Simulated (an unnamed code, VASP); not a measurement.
This is a calculation of Sc for VASP 6.6.1.

File INCAR:

```
SYSTEM = Sc
ALGO     = Fast           ! electronic algorithm
EDIFF    = 1E-6           ! SCF threshold, eV
ENCUT    = 520            ! plane-wave cutoff, eV
GGA      = PE             ! functional
ISIF     = 2              ! what is computed and relaxed
ISMEAR   = -1             ! smearing method
LASPH    = .TRUE.         ! aspherical terms in the spheres
LCHARG   = .TRUE.         ! write CHGCAR
LELF     = .TRUE.         ! ELF
LREAL    = .FALSE.        ! projectors in reciprocal space
LVHAR    = .TRUE.       
LWAVE    = .FALSE.        ! write WAVECAR
NBANDS   = 12             ! bands
NELM     = 80             ! most SCF steps
PREC     = Accurate       ! precision mode
SIGMA    = 0.05           ! smearing width, eV
```

Contents of KPOINTS:

```
k-points
0
G
  10 10 10
  0 0 0
```

The input POSCAR:

```
Sc
1.0
   -1.9548072966      1.9548072966      1.7512900426
    1.9548072966     -1.9548072966      1.7512900426
    1.9548072966      1.9548072966     -1.7512900426
Sc
1
Direct
    0.0000000000      0.0000000000      0.0000000000
```

Potentials or basis: VASP PAW PBE potentials, release 64 (Sc_sv).

The run is started by

```console
$ cat potpaw_PBE.64/Sc_sv/POTCAR > POTCAR
$ mpirun -np 1 vasp_std > vasp.out
```

Problem. Set up the same calculation for the unnamed code. Potentials there: all-electron LAPW, scalar-relativistic.

Solution. As run (the cutoff follows the program's own potentials):

File input.yaml:

```yaml
crystal:
  lattice:
    - [-1.9548072966, 1.9548072966, 1.7512900426]
    - [1.9548072966, -1.9548072966, 1.7512900426]
    - [1.9548072966, 1.9548072966, -1.7512900426]
  atoms:
    - { symbol: Sc, position: [0.0, 0.0, 0.0] }
kpoints:
  mp_grid: { grid: [10, 10, 10] }
scf:
  occupations: { method: fermi_dirac, width: 0.05 }
hamiltonian:
  xc: pbe
  pseudopotentials: { kind: all_electron, lapw: { basis_error: 0.0005 } }
output:
  forces: true
  stress: true
  eigenvalues: true
```

Potentials or basis: all-electron LAPW, scalar-relativistic.

Run with:

```console
$ dft run input.yaml --threads 1 --pin off --max-ram 2560MiB --backend cpu --events-out ev --progress --plain --runs-dir out
```

Both were run:

|  | VASP | unnamed code | unnamed code less VASP |
| --- | --- | --- | --- |
| gap on the k mesh at the Fermi level (eV) | none | none | - |
| pressure (GPa) | -3.4 | -3.4 | 0.00 |
| traceless stress, the component that is largest in VASP (GPa) | 0.67 | 0.67 | +0.002 |

A gap of «none» marks a metal or a gap that the smearing closes. The unnamed code ran all-electron here, and VASP with PAW potentials.

How long it took:

|  | VASP | unnamed code |
| --- | --- | --- |
| wall time | not given | 3.2 s |
| run on | 1 core | 1 thread |
| processor | Intel Xeon 6975P-C (Granite Rapids) | Intel Xeon Platinum 8559C (Emerald Rapids) |
| launch command | `mpirun -np 1 vasp_std > vasp.out` | `dft run input.yaml --threads 1 --pin off --max-ram 2560MiB --backend cpu --events-out ev --progress --plain --runs-dir out` |

Each run was timed once on a host shared with other jobs, which can slow it. A run may also have computed things that aren't shown. The unnamed code was a development build.
